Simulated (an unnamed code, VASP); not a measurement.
# One calculation of CdS, two programs

INCAR

```
ALGO = Normal ; EDIFF = 1E-7
EDIFFG = -0.002 ; ENCUT = 500
GGA = CA ; GGA_COMPAT = False
IBRION = 2 ; ISIF = 3
ISMEAR = 0 ; LASPH = True
LCHARG = False ; LREAL = False
LWAVE = False ; NELM = 120
NELMIN = 4 ; NSW = 100
PREC = Accurate ; SIGMA = 0.02
```

File KPOINTS:

```
k-points
0
Gamma
  8 8 8
```

File POSCAR:

```
CdS
1.0
    0.0000000000      2.9200000000      2.9200000000
    2.9200000000      0.0000000000      2.9200000000
    2.9200000000      2.9200000000      0.0000000000
Cd S
1 1
Direct
    0.0000000000      0.0000000000      0.0000000000
    0.2500000000      0.2500000000      0.2500000000
```

Input for the unnamed code:

```yaml
crystal:
  lattice:
    - [0.0, 2.92, 2.92]
    - [2.92, 0.0, 2.92]
    - [2.92, 2.92, 0.0]
  atoms:
    - { symbol: Cd, position: [0.0, 0.0, 0.0] }
    - { symbol: S, position: [0.25, 0.25, 0.25] }
basis:
  ecutwfc: 420
kpoints:
  mp_grid: { grid: [8, 8, 8] }
hamiltonian:
  xc: lda
  pseudopotentials: { kind: paw, paw: { folder: soft_1 } }
scf:
  occupations: { method: gaussian, width: 0.02 }
output:
  forces: true
  stress: true
  eigenvalues: true
relax:
  adjacent_minimum: "off"
  f_tol: 0.002
  max_steps: 80
  cell: { stress_tol: 0.02 }
```

Alike in both runs: task relaxation of cell and atoms; functional LDA; k mesh 8 × 8 × 8; occupations gaussian, width 0.02 eV; no spin polarisation.

|  | VASP | unnamed code |
| --- | --- | --- |
| version | VASP 6.6.1 | unnamed code |
| potentials or method | VASP PAW LDA potentials, release 64 (Cd, S), cutoff 500 eV | scalar-relativistic, plane waves, PAW |
| valence electrons in the cell | 18 | 26 |

|  | VASP | unnamed code | unnamed code less VASP |
| --- | --- | --- | --- |
| gap on the k mesh at the Fermi level, each at its own relaxed structure (eV) | 0.96 | 0.95 | -0.013 |
| relaxed volume (Å³/atom) | 24.04 | 23.84 | -0.192 |
| relaxed cell length with the largest relative difference (Å) | 4.081 | 4.070 | -0.0109 |

LDA's correlation is that of Perdew and Zunger in VASP and of Perdew and Wang (1992) in the unnamed code. VASP's potentials hold 18 valence electrons a cell and the unnamed code's 26, so a difference there can come from the potentials and not from the codes.

Time and hardware:

- unnamed code: 2.8 s of wall time on 4 threads of an Intel Xeon Platinum 8488C (Sapphire Rapids), started by `dft run input.yaml --threads 4 --pin off --max-ram 10240MiB --backend cpu --events-out ev --progress --plain --runs-dir out`.

Each run was timed once on a shared host, so it is rough. The unnamed code's time covers its whole relaxation, of 3 steps. The unnamed code was a development build. These times show the scale of the cost.
